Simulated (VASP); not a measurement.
# SnSe2 in VASP: single point with revPBE+D3(BJ)

Aim: the single point of SnSe2 with revPBE+D3(BJ).

Everything below comes from runs of VASP 6.6.1. Logs are shortened: lines on timing, memory, paths and dates and some standing lists are left out, and cuts for length are marked.

**1. The cell of the first run**

The cell holds a slab with vacuum, 3 atoms: a = 3.751 Å, b = 3.751 Å, c = 24.000 Å, α = 90.00°, β = 90.00°, γ = 120.00°.

**2. Single point, revPBE+D3(BJ)**

File INCAR:

```
SYSTEM = SnSe2
  PREC = Accurate
  ENCUT = 400
  EDIFF = 1E-6
  ISMEAR = 0
  SIGMA = 0.04
  LREAL = .False.
  LASPH = .True.
  NELM = 120
  ALGO = Normal
  ISIF = 2
  LWAVE = .False.
  LCHARG = .False.
  LDIPOL = .True.
  IDIPOL = 3
  DIPOL = 0.5 0.5 0.390
  GGA = RE
  IVDW = 12
  NBANDS = 20
  GGA_COMPAT = .False.
  NELMDL = -8
```

File KPOINTS:

```
regular mesh
0
Gamma
  12 12 1
  0 0 0
```

File POSCAR:

```
SnSe2
1.0
    3.7505367073      0.0000000000      0.0000000000
   -1.8752683536      3.2480600664      0.0000000000
    0.0000000000      0.0000000000     24.0000000000
Se Sn
2 1
Direct
    0.3333333333      0.6666666667      0.3223048339
    0.6666666667      0.3333333333      0.4578596133
    0.0000000000      0.0000000000      0.3898473560
```

Potentials or basis: VASP PAW PBE potentials, release 64 (Se, Sn_d).

Command:

```bash
cat potpaw_PBE.64/Se/POTCAR potpaw_PBE.64/Sn_d/POTCAR > POTCAR
mpirun -np 1 vasp_std > vasp.out
```

OUTCAR:

```text
SYSTEM = SnSe2
   PREC = Accurate
   ENCUT = 400
   EDIFF = 1E-6
   ISMEAR = 0
   LREAL = .False.
   LASPH = .True.
   NELM = 120
   ISIF = 2
   GGA = RE
   IVDW = 12
   NELMDL = -8
 IVDW          = 12

 ion  position               nearest neighbor table
   1  0.333  0.667  0.322-   3 2.70   3 2.70   3 2.70
   2  0.667  0.333  0.458-   3 2.71   3 2.71   3 2.71
   3  0.000  0.000  0.390-   1 2.70   1 2.70   1 2.70   2 2.71   2 2.71   2 2.71

  LATTYP: Found a hexagonal cell.
 ALAT       =     3.7505367073
 C/A-ratio  =     6.3990841506

  Lattice vectors:

 A1 = (   3.7505367073,   0.0000000000,   0.0000000000)
 A2 = (  -1.8752683536,   3.2480600664,   0.0000000000)
 A3 = (   0.0000000000,   0.0000000000,  24.0000000000)

Analysis of symmetry for initial positions (statically):
=====================================================================
 Subroutine PRICEL returns:
 Original cell was already a primitive cell.

 Routine SETGRP: Setting up the symmetry group for a
 hexagonal supercell.

 Subroutine GETGRP returns: Found  6 space group operations
 (whereof  6 operations were pure point group operations)
 out of a pool of 24 trial point group operations.

The static configuration has the point symmetry C_3v.

Analysis of symmetry for dynamics (positions and initial velocities):
=====================================================================
 Subroutine PRICEL returns:
 Original cell was already a primitive cell.

 Routine SETGRP: Setting up the symmetry group for a
 hexagonal supercell.

 Subroutine GETGRP returns: Found  6 space group operations
 (whereof  6 operations were pure point group operations)
 out of a pool of 24 trial point group operations.

The dynamic configuration has the point symmetry C_3v.

 Subroutine INISYM returns: Found  6 space group operations
 (whereof  6 operations are pure point group operations),
 and found     1 'primitive' translations

----------------------------------------------------------------------------------------

                                     Primitive cell

  volume of cell :     292.3672

  direct lattice vectors                    reciprocal lattice vectors
     3.750536707  0.000000000  0.000000000     0.266628506  0.153938040  0.000000000
    -1.875268354  3.248060066  0.000000000     0.000000000  0.307876080  0.000000000
     0.000000000  0.000000000 24.000000000     0.000000000  0.000000000  0.041666667

  length of vectors
     3.750536707  3.750536707 24.000000000     0.307876080  0.307876080  0.041666667

  position of ions in fractional coordinates (direct lattice)
[... 81 lines left out ...]
   ISIF   =      2    stress and relaxation
   ISYM   =      2    0-nonsym 1-usesym 2-fastsym
   POTIM  = 0.5000    time-step for ionic-motion
   TEBEG  =    0.0;   TEEND  =   0.0 temperature during run
   PSTRESS=    0.0 pullay stress
   NELECT =      26.0000    total number of electrons
   NUPDOWN=      -1.0000    fix difference up-down
   EMIN   =  10.00;   EMAX   =-10.00  energy-range for DOS
   EFERMI =   0.00;   METHOD = LEGACY
   ISMEAR =     0;   SIGMA  =   0.04  broadening in eV -4-tet -1-fermi 0-gaus
   EFERMI_NEDOS =   21; number of points for ismear=-14 and -15
   IALGO  =     38    algorithm
   IMIX   =      4    mixing-type and parameters
     AMIX     =   0.40;   BMIX     =  1.00
     AMIX_MAG =   1.60;   BMIX_MAG =  1.00
  volume/ion in A,a.u.               =      97.46       657.66
  Fermi-wavevector in a.u.,A,eV,Ry     =   0.730729  1.380878  7.265034  0.533965
  Thomas-Fermi vector in A             =   1.822771
   LORBIT       =      0    0 simple, 1 ext, 2 COOP (PROOUT), +10 PAW based schemes
   GGA     = RE    functional components
   LHFCALC =     F    Hartree Fock is set to
   AEXX    =    0.0000 exact exchange contribution
   IVDW    =    12    specifies the selected vdW correction
   LEPSILON=     F    determine dielectric tensor
   LRPA    =     F    only Hartree local field effects (RPA)
 non-spin polarized calculation
 Gauss-broadening in eV      SIGMA  =   0.04
  energy-cutoff  :      400.00
  volume of cell :      292.37
 maximum number of plane-waves:      5364
   NGX = 13   NGY = 13   NGZ = 79

 dipolmoment           0.000000      0.000000     -0.000001 electrons x Angstroem

 number of electron      26.0000010 magnetization

 dipolmoment           0.000000      0.000000      0.001654 electrons x Angstroem

 Free energy of the ion-electron system (eV)
  ---------------------------------------------------
  ext. energy  EPLUGINS =         0.00000000
  ---------------------------------------------------
  free energy    TOTEN  =       -10.98138943 eV

  energy without entropy =      -10.98138943  energy(sigma->0) =      -10.98138943

 E-fermi :  -2.8668     XC(G=0):  -2.9276

 val. band max:       -3.0473929529   @ k =   0.0833   0.0000   0.0000
 cond. band min:      -2.3276824381   @ k =   0.5000   0.0000   0.0000
 fundamental gap:      0.7197105148
 Fermi energy:        -2.8667798327

 k-point     1 :       0.0000    0.0000    0.0000
  band No.  band energies     occupation
      1     -24.3825      2.00000
      2     -24.3825      2.00000
      3     -24.3333      2.00000
      4     -24.3224      2.00000
      5     -24.3224      2.00000
      6     -16.8311      2.00000
[... 426 lines left out ...]
     19       5.7808      0.00000
     20       5.8089      0.00000

------------------------ aborting loop because EDIFF is reached ----------------------------------------

 vacuum level on the upper side and lower side of the slab       (xc-potential included)         0.004        -0.019

 Edisp (eV)   -1.55122

 E8    (eV) :    -1.1240

  FORCE on cell =-STRESS in cart. coord.  units (eV):
  Direction    XX          YY          ZZ          XY          YZ          ZX
  --------------------------------------------------------------------------------------
  -------------------------------------------------------------------------------------
  Total       1.05249     1.05249    -0.04176     0.00000     0.00000     0.00000
  in kB       5.76769     5.76769    -0.22885     0.00000     0.00000     0.00000
  external pressure =        3.77 kB  Pullay stress =        0.00 kB

 VOLUME and BASIS-vectors are now :
 -----------------------------------------------------------------------------
  energy-cutoff  :      400.00
  volume of cell :      292.37
      direct lattice vectors                 reciprocal lattice vectors
     3.750536707  0.000000000  0.000000000     0.266628506  0.153938040  0.000000000
    -1.875268354  3.248060066  0.000000000     0.000000000  0.307876080  0.000000000
     0.000000000  0.000000000 24.000000000     0.000000000  0.000000000  0.041666667

 POSITION                                       TOTAL-FORCE (eV/Angst)
 -----------------------------------------------------------------------------------
     -0.00000      2.16537      7.73532         0.000000     -0.000000     -0.046709
      1.87527      1.08269     10.98863        -0.000000      0.000000     -0.052356
      0.00000      0.00000      9.35634        -0.000000      0.000000      0.099065
 -----------------------------------------------------------------------------------
    total drift:                               -0.000000     -0.000000     -0.000941

  FREE ENERGIE OF THE ION-ELECTRON SYSTEM (eV)
  ---------------------------------------------------
  free  energy   TOTEN  =       -12.5326094240 eV

  energy  without entropy=      -12.5326094240  energy(sigma->0) =      -12.53260942

 vacuum level on the upper side and lower side of the slab         2.560         2.546
```

OSZICAR:

```text
N       E                     dE             d eps       ncg     rms          rms(c)
DAV:   1     0.166796059464E+03    0.16680E+03   -0.98594E+03   888   0.852E+02
DAV:   2     0.745823958771E+01   -0.15934E+03   -0.15485E+03   980   0.210E+02
DAV:   3    -0.107027163217E+02   -0.18161E+02   -0.18079E+02   960   0.845E+01
[... 15 lines left out ...]
DAV:  19    -0.109813532131E+02   -0.41691E-04   -0.12554E-06   820   0.431E-03    0.266E-03
DAV:  20    -0.109813771551E+02   -0.23942E-04   -0.31832E-07   864   0.306E-03    0.121E-03
DAV:  21    -0.109813852718E+02   -0.81167E-05   -0.11011E-07   852   0.103E-03    0.825E-04
DAV:  22    -0.109813884337E+02   -0.31619E-05   -0.49366E-08   808   0.112E-03    0.200E-04
DAV:  23    -0.109813894267E+02   -0.99302E-06   -0.17530E-08   788   0.493E-04
   1 F= -.12532609E+02 E0= -.12532609E+02  d E =-.131553E-11
```

It took 88 s on 1 thread of Intel Xeon (Emerald Rapids), shared host; peak memory 0.33 GiB.

What came out:

```yaml
Free_energy: -12.5326 eV
Largest_force: 0.099 eV/Å
Band_gap_on_the_k_mesh: 0.72 eV (least direct gap 1.15 eV)
Dispersion_energy_per_atom: -0.517 eV
```

Forces in eV/Å, atoms in the order of the input:
```
Se   0.000  0.000 -0.047
Se   0.000  0.000 -0.052
Sn   0.000  0.000  0.099
```

Caveat: semilocal functionals underestimate gaps, and a narrow one can read as zero; the PAW data sets were made with another functional, which shifts forces and pressure a little; spin-orbit coupling is left out, which moves the levels of the heavy elements.
